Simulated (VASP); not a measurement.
# HC5 in VASP: a series of runs

HC5 is run at these levels: PBE; tasks: single point.

All numbers are computed with VASP 6.6.1; they aren't measurements. Logs are shortened: lines on timing, memory, paths and dates and some standing lists are left out, and cuts for length are marked.

### 1 The cell of the first run

The cell holds a slab with vacuum, 24 atoms: a = 5.051 Å, b = 2.526 Å, c = 24.157 Å, α = 90.00°, β = 90.00°, γ = 90.00°.

### 2 Single point, PBE

The input, INCAR:

```
SYSTEM = HC5
ALGO = Normal
DIPOL = 0.5 0.5 0.500
EDIFF = 1E-6
ENCUT = 520
GGA = PE
GGA_COMPAT = .False.
IDIPOL = 3
ISIF = 2
ISMEAR = 0
LASPH = .True.
LCHARG = .True.
LDIPOL = .True.
LELF = .True.
LREAL = .False.
LVACPOTAV = .True.
LVHAR = .True.
LWAVE = .False.
NBANDS = 60
NELM = 120
NELMDL = -8
PREC = Accurate
SIGMA = 0.03
```

The input, KPOINTS:

```
k-points
0
Gamma
  4 7 1
  0 0 0
```

The input, POSCAR:

```
HC5
1.0
    5.0510420376      0.0000000000      0.0000000000
    0.0000000000      2.5255209687      0.0000000000
    0.0000000000      0.0000000000     24.1565586443
C H
20 4
Direct
   -0.0893424126      0.0000000000      0.3365515594
    0.5893424126      1.0000000000      0.3365515594
    0.5179679958      0.5000000000      0.3701017288
   -0.0179679958      0.5000000000      0.3701017288
    0.2500000000      0.5000000000      0.4038236351
    0.7500000000      0.5000000000      0.4111846696
    0.7500000000      1.0000000000      0.4464436974
    0.2500000000      1.0000000000      0.4424402786
    0.5000046589      0.0000000000      0.4815232452
   -0.0000046589      0.0000000000      0.4815232452
    0.0000046599      0.5000000000      0.5184767540
    0.4999953401      0.5000000000      0.5184767540
    0.7500000000      0.5000000000      0.5575597201
    0.2500000000      0.5000000000      0.5535563019
    0.2500000000      0.0000000000      0.5888153319
    0.7500000000      0.0000000000      0.5961763625
    0.0179679977      0.0000000000      0.6298982719
    0.4820320023      0.0000000000      0.6298982719
    0.4106576058      0.5000000000      0.6634484387
    0.0893423942      0.5000000000      0.6634484387
    0.4952170919      0.5000000000      0.7054340669
    0.0047829081      0.5000000000      0.7054340669
   -0.0047828870      0.0000000000      0.2945659367
    0.5047828870      1.0000000000      0.2945659367
```

Potentials or basis: VASP PAW PBE potentials, release 64 (C, H).

Started as:

```sh
$ cat potpaw_PBE.64/C/POTCAR potpaw_PBE.64/H/POTCAR > POTCAR
$ mpirun -np 1 vasp_std > vasp.out
```

OUTCAR:

```text
SYSTEM = HC5
   EDIFF = 1E-6
   ENCUT = 520
   GGA = PE
   ISIF = 2
   ISMEAR = 0
   LASPH = .True.
   LREAL = .False.
   NELM = 120
   NELMDL = -8
   PREC = Accurate

 ion  position               nearest neighbor table
   1  0.911  0.000  0.337-  23 1.10   4 1.54   4 1.54   2 1.62
   2  0.589  0.000  0.337-  24 1.10   3 1.54   3 1.54   1 1.62
   3  0.518  0.500  0.370-   6 1.54   2 1.54   2 1.54   5 1.58
   4  0.982  0.500  0.370-   6 1.54   1 1.54   1 1.54   5 1.58
   5  0.250  0.500  0.404-   8 1.57   8 1.57   3 1.58   4 1.58
   6  0.750  0.500  0.411-   7 1.52   7 1.52   3 1.54   4 1.54
[... 12 lines left out ...]
  19  0.411  0.500  0.663-  21 1.10  18 1.54  18 1.54  20 1.62
  20  0.089  0.500  0.663-  22 1.10  17 1.54  17 1.54  19 1.62
  21  0.495  0.500  0.705-  19 1.10
  22  0.005  0.500  0.705-  20 1.10
  23  0.995  0.000  0.295-   1 1.10
  24  0.505  0.000  0.295-   2 1.10

  LATTYP: Found a simple orthorhombic cell.
 ALAT       =     2.5255209687
 B/A-ratio  =     2.0000000397
 C/A-ratio  =     9.5649804312

  Lattice vectors:

 A1 = (   0.0000000000,  -2.5255209687,   0.0000000000)
 A2 = (   5.0510420376,   0.0000000000,   0.0000000000)
 A3 = (   0.0000000000,   0.0000000000,  24.1565586443)

Analysis of symmetry for initial positions (statically):
=====================================================================
 Subroutine PRICEL returns:
 Original cell was already a primitive cell.

 Routine SETGRP: Setting up the symmetry group for a
 simple orthorhombic supercell.

 Subroutine GETGRP returns: Found  8 space group operations
 (whereof  2 operations were pure point group operations)
 out of a pool of  8 trial point group operations.

The static configuration has the point symmetry C_1h.
 The point group associated with its full space group is D_2h.

Analysis of symmetry for dynamics (positions and initial velocities):
=====================================================================
 Subroutine PRICEL returns:
 Original cell was already a primitive cell.

 Routine SETGRP: Setting up the symmetry group for a
 simple orthorhombic supercell.

 Subroutine GETGRP returns: Found  8 space group operations
 (whereof  2 operations were pure point group operations)
 out of a pool of  8 trial point group operations.

The dynamic configuration has the point symmetry C_1h.
 The point group associated with its full space group is D_2h.

 Subroutine INISYM returns: Found  8 space group operations
 (whereof  2 operations are pure point group operations),
 and found     1 'primitive' translations

----------------------------------------------------------------------------------------

                                     Primitive cell

  volume of cell :     308.1534

  direct lattice vectors                    reciprocal lattice vectors
     5.051042038  0.000000000  0.000000000     0.197978950  0.000000000  0.000000000
     0.000000000  2.525520969  0.000000000     0.000000000  0.395957908  0.000000000
     0.000000000  0.000000000 24.156558644     0.000000000  0.000000000  0.041396625

  length of vectors
     5.051042038  2.525520969 24.156558644     0.197978950  0.395957908  0.041396625

  position of ions in fractional coordinates (direct lattice)
     0.910657587  0.000000000  0.336551559
     0.589342413  0.000000000  0.336551559
     0.517967996  0.500000000  0.370101729
     0.982032004  0.500000000  0.370101729
     0.250000000  0.500000000  0.403823635
     0.750000000  0.500000000  0.411184670
[... 16 lines left out ...]
     0.995217113  0.000000000  0.294565937
     0.504782887  0.000000000  0.294565937

  ion indices of the primitive-cell ions
   primitive index   ion index
                 1           1
                 2           2
                 3           3
                 4           4
                 5           5
                 6           6
[... 16 lines left out ...]
                23          23
                24          24

----------------------------------------------------------------------------------------

 KPOINTS: k-points

Automatic generation of k-mesh.
 Grid dimensions read from file:
 generate k-points for:    4    7    1

 Generating k-lattice:

  Cartesian coordinates                     Fractional coordinates (reciprocal lattice)
     0.049494738  0.000000000  0.000000000     0.250000000  0.000000000  0.000000000
     0.000000000  0.056565415  0.000000000     0.000000000  0.142857143  0.000000000
     0.000000000  0.000000000  0.041396625     0.000000000  0.000000000  1.000000000

  Length of vectors
     0.049494738  0.056565415  0.041396625

  Shift w.r.t. Gamma in fractional coordinates (k-lattice)
     0.000000000  0.000000000  0.000000000

 Subroutine IBZKPT returns following result:
 ===========================================

 Found     12 irreducible k-points:

 Following reciprocal coordinates:
            Coordinates               Weight
  0.000000  0.000000  0.000000      1.000000
  0.250000  0.000000  0.000000      2.000000
  0.500000  0.000000  0.000000      1.000000
  0.000000  0.142857  0.000000      2.000000
  0.250000  0.142857  0.000000      4.000000
  0.500000  0.142857  0.000000      2.000000
  0.000000  0.285714  0.000000      2.000000
  0.250000  0.285714  0.000000      4.000000
  0.500000  0.285714  0.000000      2.000000
  0.000000  0.428571  0.000000      2.000000
  0.250000  0.428571  0.000000      4.000000
  0.500000  0.428571  0.000000      2.000000
   k-points           NKPTS =     12   k-points in BZ     NKDIM =     12   number of bands    NBANDS=     60
   number of dos      NEDOS =    301   number of ions     NIONS =     24
   total plane-waves  NPLWV = 144000
   dimension x,y,z NGX =    40 NGY =   20 NGZ =  180
   dimension x,y,z NGXF=    80 NGYF=   40 NGZF=  360
   ions per type =              20   4
   NGX,Y,Z   is equivalent  to a cutoff of  13.17, 13.17, 12.39 a.u.
   NGXF,Y,Z  is equivalent  to a cutoff of  26.33, 26.33, 24.78 a.u.
 SYSTEM =  HC5
   PREC   = accura    normal or accurate (medium, high low for compatibility)
   ISTART =      0    job   : 0-new  1-cont  2-samecut
   ICHARG =      2    charge: 1-file 2-atom 10-const
   ISPIN  =      1    spin polarized calculation?
   LNONCOLLINEAR =      F non collinear calculations
   LSORBIT =      F    spin-orbit coupling
   LASPH  =      T    aspherical Exc in radial PAW
   ENCUT  =  520.0 eV  38.22 Ry    6.18 a.u.   9.39  4.70 44.92*2*pi/ulx,y,z
   NELM   =    120;   NELMIN=  2; NELMDL= -8     # of ELM steps
   EDIFF  = 0.1E-05   stopping-criterion for ELM
   LREAL  =      F    real-space projection
   EDIFFG = 0.1E-04   stopping-criterion for IOM
   NSW    =      0    number of steps for IOM
   IBRION =     -1    ionic relax: 0-MD 1-quasi-New 2-CG
   NFREE  =      0    steps in history (QN), initial steepest desc. (CG)
   ISIF   =      2    stress and relaxation
   ISYM   =      2    0-nonsym 1-usesym 2-fastsym
   POTIM  = 0.5000    time-step for ionic-motion
   TEBEG  =    0.0;   TEEND  =   0.0 temperature during run
   PSTRESS=    0.0 pullay stress
   NELECT =      84.0000    total number of electrons
   NUPDOWN=      -1.0000    fix difference up-down
   EMIN   =  10.00;   EMAX   =-10.00  energy-range for DOS
   EFERMI =   0.00;   METHOD = LEGACY
   ISMEAR =     0;   SIGMA  =   0.03  broadening in eV -4-tet -1-fermi 0-gaus
   EFERMI_NEDOS =   21; number of points for ismear=-14 and -15
   IALGO  =     38    algorithm
   IMIX   =      4    mixing-type and parameters
     AMIX     =   0.40;   BMIX     =  1.00
     AMIX_MAG =   1.60;   BMIX_MAG =  1.00
  volume/ion in A,a.u.               =      12.84        86.65
  Fermi-wavevector in a.u.,A,eV,Ry     =   1.061481  2.005908 15.330256  1.126742
  Thomas-Fermi vector in A             =   2.196899
   LORBIT       =      0    0 simple, 1 ext, 2 COOP (PROOUT), +10 PAW based schemes
   GGA     = PE    functional components
   LHFCALC =     F    Hartree Fock is set to
   AEXX    =    0.0000 exact exchange contribution
   IVDW    =     0    specifies the selected vdW correction
   LEPSILON=     F    determine dielectric tensor
   LRPA    =     F    only Hartree local field effects (RPA)
 non-spin polarized calculation
 Gauss-broadening in eV      SIGMA  =   0.03
  energy-cutoff  :      520.00
  volume of cell :      308.15
 maximum number of plane-waves:      8341
 NGX is ok and might be reduce to    40

 number of electron      84.0000004 magnetization

 dipolmoment           0.000000      0.000000      0.000004 electrons x Angstroem

 Free energy of the ion-electron system (eV)
  ---------------------------------------------------
  ext. energy  EPLUGINS =         0.00000000
  ---------------------------------------------------
  free energy    TOTEN  =      -195.30953912 eV

  energy without entropy =     -195.30953912  energy(sigma->0) =     -195.30953912

 E-fermi :   1.0671     XC(G=0):  -6.0207

 val. band max:        0.9125097718   @ k =   0.0000   0.0000   0.0000
 cond. band min:       4.1587346107   @ k =   0.0000   0.0000   0.0000
 fundamental gap:      3.2462248390
 Fermi energy:         1.0671365440

 k-point     1 :       0.0000    0.0000    0.0000
  band No.  band energies     occupation
      1     -19.5697      2.00000
      2     -18.8327      2.00000
      3     -17.5175      2.00000
      4     -15.6487      2.00000
      5     -15.0119      2.00000
      6     -14.9790      2.00000
[... 46 lines left out ...]
     53       7.0121      0.00000
     54       7.7836      0.00000

 k-point     2 :       0.2500    0.0000    0.0000
  band No.  band energies     occupation
      1     -19.3048      2.00000
      2     -18.6338      2.00000
      3     -17.4004      2.00000
      4     -16.8296      2.00000
      5     -15.7579      2.00000
      6     -15.6345      2.00000
[... 46 lines left out ...]
     53       7.4529      0.00000
     54       7.5989      0.00000

 k-point     3 :       0.5000    0.0000    0.0000
  band No.  band energies     occupation
      1     -18.6297      2.00000
      2     -18.6297      2.00000
      3     -17.5529      2.00000
      4     -17.5529      2.00000
      5     -16.0986      2.00000
      6     -16.0986      2.00000
[... 46 lines left out ...]
     53       7.8053      0.00000
     54       7.8053      0.00000
[... 400 lines left out ...]
 k-point    11 :       0.2500    0.4286    0.0000
  band No.  band energies     occupation
      1     -16.0169      2.00000
      2     -15.3982      2.00000
      3     -14.3492      2.00000
      4     -13.7488      2.00000
      5     -13.6418      2.00000
      6     -12.9407      2.00000
[... 46 lines left out ...]
     53       9.0214      0.00000
     54       9.4042      0.00000

 k-point    12 :       0.5000    0.4286    0.0000
  band No.  band energies     occupation
      1     -15.3684      2.00000
      2     -15.3684      2.00000
      3     -14.3706      2.00000
      4     -14.3706      2.00000
      5     -13.3210      2.00000
      6     -13.3210      2.00000
[... 46 lines left out ...]
     53       8.8950      0.00000
     54       8.8950      0.00000
 [bands above 54 left out]

------------------------ aborting loop because EDIFF is reached ----------------------------------------

  FORCE on cell =-STRESS in cart. coord.  units (eV):
  Direction    XX          YY          ZZ          XY          YZ          ZX
  --------------------------------------------------------------------------------------
  -------------------------------------------------------------------------------------
  Total       -7.5624576      2.1097859      0.3872150      0.0000000      0.0000000     -0.0000000
  in kB      -39.3193664     10.9693764      2.0132411      0.0000000      0.0000000     -0.0000000
  external PRESSURE =      -8.7789163 kB  Pullay stress =       0.0000000 kB

 VOLUME and BASIS-vectors are now :
 -----------------------------------------------------------------------------
  energy-cutoff  :      520.00
  volume of cell :      308.15
      direct lattice vectors                 reciprocal lattice vectors
     5.051042038  0.000000000  0.000000000     0.197978950  0.000000000  0.000000000
     0.000000000  2.525520969  0.000000000     0.000000000  0.395957908  0.000000000
     0.000000000  0.000000000 24.156558644     0.000000000  0.000000000  0.041396625

 POSITION                                       TOTAL-FORCE (eV/Angst)
 -----------------------------------------------------------------------------------
      4.59977      0.00000      8.12993         0.008625     -0.000000     -0.031590
      2.97679      0.00000      8.12993        -0.008625     -0.000000     -0.031590
      2.61628      1.26276      8.94038        -0.060055     -0.000000      0.013946
      4.96028      1.26276      8.94038         0.060055      0.000000      0.013946
      1.26276      1.26276      9.75499        -0.000000      0.000000     -0.003080
      3.78828      1.26276      9.93281         0.000000     -0.000000      0.003641
[... 16 lines left out ...]
      5.02688      0.00000      7.11570         0.012413     -0.000000     -0.012236
      2.54968      0.00000      7.11570        -0.012413     -0.000000     -0.012236
 -----------------------------------------------------------------------------------
    total drift:                                0.000009     -0.000000      0.000747

  FREE ENERGIE OF THE ION-ELECTRON SYSTEM (eV)
  ---------------------------------------------------
  free  energy   TOTEN  =      -195.3095391239 eV

  energy  without entropy=     -195.3095391239  energy(sigma->0) =     -195.30953912

 vacuum level on the upper side and lower side of the slab         4.951         4.951
```

Wall time 13 min (1 thread of Oxide Virtual Turin-like, shared host); peak memory 0.4 GiB.

Results:

```yaml
Free_energy: -195.3095 eV
Largest_force: 0.062 eV/Å
Band_gap_on_the_k_mesh: 3.25 eV
```

Forces on the atoms (eV/Å):
```
C    0.009  0.000 -0.032
C   -0.009  0.000 -0.032
C   -0.060  0.000  0.014
C    0.060  0.000  0.014
C    0.000  0.000 -0.003
C    0.000  0.000  0.004
C    0.000  0.000 -0.038
C    0.000  0.000  0.015
C   -0.014  0.000  0.016
C    0.014  0.000  0.016
C   -0.014  0.000 -0.016
C    0.014  0.000 -0.016
C    0.000  0.000 -0.015
C    0.000  0.000  0.038
C    0.000  0.000 -0.004
C    0.000  0.000  0.003
C   -0.060  0.000 -0.014
C    0.060  0.000 -0.014
C    0.009  0.000  0.032
C   -0.009  0.000  0.032
H    0.012  0.000  0.012
H   -0.012  0.000  0.012
H    0.012  0.000 -0.012
H   -0.012  0.000 -0.012
```

Levels at points of the mesh, in eV from the valence-band top:
```csv
k point,band 38,band 39,band 40,band 41,band 42,band 43,band 44,band 45,band 46,band 47
"(0.00, 0.00, 0.00)",-1.47,-1.46,-0.39,-0.16,0.00,3.25,3.27,4.40,4.99,5.03
"(0.50, 0.00, 0.00)",-1.32,-1.15,-1.15,-0.30,-0.30,4.41,4.41,4.69,4.69,5.71
```

(Continued in part 2 of 2.)
